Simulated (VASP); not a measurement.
# K (P-1) in VASP: single point with PBE

Aim: the single point of K with PBE.

All numbers are computed with VASP 6.6.1; they aren't measurements. Logs are shortened: lines on timing, memory, paths and dates and some standing lists are left out, and cuts for length are marked.

## 1. The cell of the first run

The typed cell holds 2 atoms: a = 4.576 Å, b = 4.880 Å, c = 7.877 Å, α = 90.32°, β = 88.02°, γ = 119.37°.

## 2. Single point, PBE

File INCAR:

```
SYSTEM = K
PREC     = Accurate       ! precision mode
ENCUT    = 520            ! plane-wave cutoff, eV
EDIFF    = 1E-6           ! SCF threshold, eV
ISMEAR   = 0              ! smearing method
SIGMA    = 0.1            ! smearing width, eV
LREAL    = .False.        ! projectors in reciprocal space
LASPH    = .True.         ! aspherical terms in the spheres
NELM     = 80             ! most SCF steps
ALGO     = Fast           ! electronic algorithm
ISIF     = 2              ! what is computed and relaxed
LWAVE    = .False.        ! write WAVECAR
LCHARG   = .False.        ! write CHGCAR
GGA      = PE             ! functional
NBANDS   = 16             ! bands
```

File KPOINTS:

```
regular mesh
0
Gamma
  4 4 2
  0 0 0
```

File POSCAR:

```
K
1.0
    2.2392732628     -3.9894792690      0.0811608488
    2.5371656866      4.1689062476     -0.0135098178
    0.1083848134     -0.0913561389      7.8755096123
K
2
Direct
    0.8206130200      0.1793869800      0.2500000000
    0.1793869800      0.8206130200      0.7500000000
```

Potentials or basis: VASP PAW PBE potentials, release 64 (K_sv).

The run is started by

```console
cat potpaw_PBE.64/K_sv/POTCAR > POTCAR
mpirun -np 1 vasp_std > vasp.out
```

OUTCAR:

```text
SYSTEM = K
   PREC = Accurate
   ENCUT = 520
   EDIFF = 1E-6
   ISMEAR = 0
   LREAL = .False.
   LASPH = .True.
   NELM = 80
   ISIF = 2
   GGA = PE

 ion  position               nearest neighbor table
   1  0.821  0.179  0.250-
   2  0.179  0.821  0.750-

  LATTYP: Found a triclinic cell.
 ALAT       =     4.5756831912
 B/A-ratio  =     1.0665694623
 C/A-ratio  =     1.7214446142
 COS(alpha) =     0.0055217589
 COS(beta)  =     0.0345807938
 COS(gamma) =     0.4904229133

  Lattice vectors:

 A1 = (  -2.2392732628,   3.9894792690,  -0.0811608488)
 A2 = (   2.5371656866,   4.1689062476,  -0.0135098178)
 A3 = (  -0.1083848134,   0.0913561389,  -7.8755096123)

Analysis of symmetry for initial positions (statically):
=====================================================================
 Subroutine PRICEL returns:
 Original cell was already a primitive cell.

 Routine SETGRP: Setting up the symmetry group for a
 triclinic supercell.

 Subroutine GETGRP returns: Found  2 space group operations
 (whereof  2 operations were pure point group operations)
 out of a pool of  2 trial point group operations.

The static configuration has the point symmetry S_2 .

Analysis of symmetry for dynamics (positions and initial velocities):
=====================================================================
 Subroutine PRICEL returns:
 Original cell was already a primitive cell.

 Routine SETGRP: Setting up the symmetry group for a
 triclinic supercell.

 Subroutine GETGRP returns: Found  2 space group operations
 (whereof  2 operations were pure point group operations)
 out of a pool of  2 trial point group operations.

The dynamic configuration has the point symmetry S_2 .

 Subroutine INISYM returns: Found  2 space group operations
 (whereof  2 operations are pure point group operations),
 and found     1 'primitive' translations

----------------------------------------------------------------------------------------

                                     Primitive cell

  volume of cell :     153.1837

  direct lattice vectors                    reciprocal lattice vectors
     2.239273263 -3.989479269  0.081160849     0.214324589 -0.130450831 -0.004462824
     2.537165687  4.168906248 -0.013509818     0.205059507  0.115068542 -0.001487284
     0.108384813 -0.091356139  7.875509612    -0.001856953  0.001541749  0.127019350

  length of vectors
     4.575683191  4.880283961  7.876785186     0.250942952  0.235143324  0.127042279

  position of ions in fractional coordinates (direct lattice)
     0.820613020  0.179386980  0.250000000
     0.179386980  0.820613020  0.750000000

  ion indices of the primitive-cell ions
   primitive index   ion index
                 1           1
                 2           2

----------------------------------------------------------------------------------------

 KPOINTS: regular mesh

Automatic generation of k-mesh.
 Grid dimensions read from file:
 generate k-points for:    4    4    2

 Generating k-lattice:

  Cartesian coordinates                     Fractional coordinates (reciprocal lattice)
     0.053581147 -0.032612708 -0.001115706     0.250000000  0.000000000 -0.000000000
     0.051264877  0.028767135 -0.000371821     0.000000000  0.250000000  0.000000000
    -0.000928476  0.000770874  0.063509675     0.000000000 -0.000000000  0.500000000

  Length of vectors
     0.062735738  0.058785831  0.063521139

  Shift w.r.t. Gamma in fractional coordinates (k-lattice)
     0.000000000  0.000000000  0.000000000

 Subroutine IBZKPT returns following result:
 ===========================================

 Found     20 irreducible k-points:

 Following reciprocal coordinates:
            Coordinates               Weight
  0.000000  0.000000  0.000000      1.000000
  0.250000  0.000000  0.000000      2.000000
  0.500000  0.000000  0.000000      1.000000
  0.000000  0.250000 -0.000000      2.000000
  0.250000  0.250000  0.000000      2.000000
  0.500000  0.250000  0.000000      2.000000
[... 12 lines left out ...]
  0.250000  0.500000  0.500000      2.000000
  0.500000  0.500000  0.500000      1.000000
   k-points           NKPTS =     20   k-points in BZ     NKDIM =     20   number of bands    NBANDS=     16
   number of dos      NEDOS =    301   number of ions     NIONS =      2
   total plane-waves  NPLWV =  77760
   dimension x,y,z NGX =    36 NGY =   36 NGZ =   60
   dimension x,y,z NGXF=    72 NGYF=   72 NGZF=  120
   ions per type =               2
   NGX,Y,Z   is equivalent  to a cutoff of  13.08, 12.26, 12.66 a.u.
   NGXF,Y,Z  is equivalent  to a cutoff of  26.16, 24.53, 25.33 a.u.
 SYSTEM =  K
   PREC   = accura    normal or accurate (medium, high low for compatibility)
   ISTART =      0    job   : 0-new  1-cont  2-samecut
   ICHARG =      2    charge: 1-file 2-atom 10-const
   ISPIN  =      1    spin polarized calculation?
   LNONCOLLINEAR =      F non collinear calculations
   LSORBIT =      F    spin-orbit coupling
   LASPH  =      T    aspherical Exc in radial PAW
   ENCUT  =  520.0 eV  38.22 Ry    6.18 a.u.   8.51  9.07 14.65*2*pi/ulx,y,z
   NELM   =     80;   NELMIN=  2; NELMDL= -5     # of ELM steps
   EDIFF  = 0.1E-05   stopping-criterion for ELM
   LREAL  =      F    real-space projection
   EDIFFG = 0.1E-04   stopping-criterion for IOM
   NSW    =      0    number of steps for IOM
   IBRION =     -1    ionic relax: 0-MD 1-quasi-New 2-CG
   NFREE  =      0    steps in history (QN), initial steepest desc. (CG)
   ISIF   =      2    stress and relaxation
   ISYM   =      2    0-nonsym 1-usesym 2-fastsym
   POTIM  = 0.5000    time-step for ionic-motion
   TEBEG  =    0.0;   TEEND  =   0.0 temperature during run
   PSTRESS=    0.0 pullay stress
   NELECT =      18.0000    total number of electrons
   NUPDOWN=      -1.0000    fix difference up-down
   EMIN   =  10.00;   EMAX   =-10.00  energy-range for DOS
   EFERMI =   0.00;   METHOD = LEGACY
   ISMEAR =     0;   SIGMA  =   0.10  broadening in eV -4-tet -1-fermi 0-gaus
   EFERMI_NEDOS =   21; number of points for ismear=-14 and -15
   IALGO  =     68    algorithm
   IMIX   =      4    mixing-type and parameters
     AMIX     =   0.40;   BMIX     =  1.00
     AMIX_MAG =   1.60;   BMIX_MAG =  1.00
  volume/ion in A,a.u.               =      76.59       516.87
  Fermi-wavevector in a.u.,A,eV,Ry     =   0.801853  1.515283  8.748117  0.642968
  Thomas-Fermi vector in A             =   1.909419
   LORBIT       =      0    0 simple, 1 ext, 2 COOP (PROOUT), +10 PAW based schemes
   GGA     = PE    functional components
   LHFCALC =     F    Hartree Fock is set to
   AEXX    =    0.0000 exact exchange contribution
   IVDW    =     0    specifies the selected vdW correction
   LEPSILON=     F    determine dielectric tensor
   LRPA    =     F    only Hartree local field effects (RPA)
 non-spin polarized calculation
 RMM-DIIS sequential band-by-band and
 Gauss-broadening in eV      SIGMA  =   0.10
  energy-cutoff  :      520.00
  volume of cell :      153.18
 maximum number of plane-waves:      4150
 NGX is ok and might be reduce to    36
   NGX = 17   NGY = 19   NGZ = 29

 number of electron      17.9999998 magnetization

 Free energy of the ion-electron system (eV)
  ---------------------------------------------------
  ext. energy  EPLUGINS =         0.00000000
  ---------------------------------------------------
  free energy    TOTEN  =        -2.06738251 eV

  energy without entropy =       -2.05136030  energy(sigma->0) =       -2.05937140

 E-fermi :  -0.0426     XC(G=0):  -5.5529

 val. band max:       -0.0490071805   @ k =   0.2500   0.5000   0.5000
 cond. band min:      -0.0386624024   @ k =   0.5000   0.5000   0.0000
 fundamental gap:      0.0103447781
 Fermi energy:        -0.0426029324

 k-point     1 :       0.0000    0.0000    0.0000
  band No.  band energies     occupation
      1     -32.3600      2.00000
      2     -32.3572      2.00000
      3     -15.8687      2.00000
      4     -15.8213      2.00000
      5     -15.8179      2.00000
      6     -15.8131      2.00000
[... 8 lines left out ...]
     15       4.1830      0.00000
     16       4.5071      0.00000

 k-point     2 :       0.2500    0.0000    0.0000
  band No.  band energies     occupation
      1     -32.3582      2.00000
      2     -32.3562      2.00000
      3     -15.8574      2.00000
      4     -15.8465      2.00000
      5     -15.8402      2.00000
      6     -15.8271      2.00000
[... 8 lines left out ...]
     15       3.9034      0.00000
     16       4.0023      0.00000

 k-point     3 :       0.5000    0.0000    0.0000
  band No.  band energies     occupation
      1     -32.3560      2.00000
      2     -32.3556      2.00000
      3     -15.8743      2.00000
      4     -15.8667      2.00000
      5     -15.8373      2.00000
      6     -15.8347      2.00000
[... 8 lines left out ...]
     15       3.6120      0.00000
     16       4.2457      0.00000

 k-point     4 :       0.0000    0.2500   -0.0000
  band No.  band energies     occupation
      1     -32.3588      2.00000
      2     -32.3567      2.00000
      3     -15.8592      2.00000
      4     -15.8400      2.00000
      5     -15.8329      2.00000
      6     -15.8235      2.00000
[... 8 lines left out ...]
     15       4.3163      0.00000
     16       4.4856      0.00000

 k-point     5 :       0.2500    0.2500    0.0000
  band No.  band energies     occupation
      1     -32.3567      2.00000
      2     -32.3560      2.00000
      3     -15.8567      2.00000
      4     -15.8513      2.00000
      5     -15.8416      2.00000
      6     -15.8397      2.00000
[... 8 lines left out ...]
     15       2.9917      0.00000
     16       3.6560      0.00000

 k-point     6 :       0.5000    0.2500    0.0000
  band No.  band energies     occupation
      1     -32.3565      2.00000
      2     -32.3554      2.00000
      3     -15.8678      2.00000
      4     -15.8644      2.00000
      5     -15.8440      2.00000
      6     -15.8344      2.00000
[... 8 lines left out ...]
     15       2.8686      0.00000
     16       3.8203      0.00000
[... 191 lines left out ...]
 k-point    17 :      -0.2500    0.2500    0.5000
  band No.  band energies     occupation
      1     -32.3574      2.00000
      2     -32.3572      2.00000
      3     -15.8508      2.00000
      4     -15.8478      2.00000
      5     -15.8307      2.00000
      6     -15.8302      2.00000
[... 8 lines left out ...]
     15       4.0639      0.00000
     16       4.0752      0.00000

 k-point    18 :       0.0000    0.5000    0.5000
  band No.  band energies     occupation
      1     -32.3571      2.00000
      2     -32.3568      2.00000
      3     -15.8662      2.00000
      4     -15.8635      2.00000
      5     -15.8286      2.00000
      6     -15.8262      2.00000
[... 8 lines left out ...]
     15       4.4482      0.00000
     16       4.4959      0.00000

 k-point    19 :       0.2500    0.5000    0.5000
  band No.  band energies     occupation
      1     -32.3566      2.00000
      2     -32.3563      2.00000
      3     -15.8567      2.00000
      4     -15.8537      2.00000
      5     -15.8435      2.00000
      6     -15.8418      2.00000
[... 8 lines left out ...]
     15       3.8251      0.00000
     16       3.8704      0.00000

 k-point    20 :       0.5000    0.5000    0.5000
  band No.  band energies     occupation
      1     -32.3562      2.00000
      2     -32.3559      2.00000
      3     -15.8729      2.00000
      4     -15.8716      2.00000
      5     -15.8316      2.00000
      6     -15.8301      2.00000
[... 8 lines left out ...]
     15       4.0674      0.00000
     16       4.0697      0.00000

------------------------ aborting loop because EDIFF is reached ----------------------------------------

  FORCE on cell =-STRESS in cart. coord.  units (eV):
  Direction    XX          YY          ZZ          XY          YZ          ZX
  --------------------------------------------------------------------------------------
  -------------------------------------------------------------------------------------
  Total        0.1273470      0.0903728     -0.4953500      0.0817460      0.0061922     -0.0043695
  in kB        1.3319470      0.9452260     -5.1809607      0.8549970      0.0647659     -0.0457009
  external PRESSURE =      -0.9679292 kB  Pullay stress =       0.0000000 kB

 VOLUME and BASIS-vectors are now :
 -----------------------------------------------------------------------------
  energy-cutoff  :      520.00
  volume of cell :      153.18
      direct lattice vectors                 reciprocal lattice vectors
     2.239273263 -3.989479269  0.081160849     0.214324589 -0.130450831 -0.004462824
     2.537165687  4.168906248 -0.013509818     0.205059507  0.115068542 -0.001487284
     0.108384813 -0.091356139  7.875509612    -0.001856953  0.001541749  0.127019350

 POSITION                                       TOTAL-FORCE (eV/Angst)
 -----------------------------------------------------------------------------------
      2.31981     -2.54881      2.03306         0.013583     -0.006652     -0.003395
      2.56502      2.63688      5.91011        -0.013583      0.006652      0.003395
 -----------------------------------------------------------------------------------
    total drift:                               -0.000000     -0.000000      0.000000

  FREE ENERGIE OF THE ION-ELECTRON SYSTEM (eV)
  ---------------------------------------------------
  free  energy   TOTEN  =        -2.0673825113 eV

  energy  without entropy=       -2.0513602955  energy(sigma->0) =       -2.05937140
```

Run time: 85 s. Hardware: 1 thread of Intel Xeon 8259CL, shared host; peak memory 0.26 GiB.

Results:

| Property | Result |
| --- | --- |
| Free energy | -2.0674 eV |
| Pressure | -0.1 GPa |
| Largest force | 0.016 eV/Å |
| Band gap on the k mesh | zero (band 9 reaches 0.46 eV, above the bottom of band 10 at -1.63 eV) |

Forces on the atoms (eV/Å):
```
K    0.014 -0.007 -0.003
K   -0.014  0.007  0.003
```

Caveat: the k points lie up to 0.40 Å⁻¹ apart.
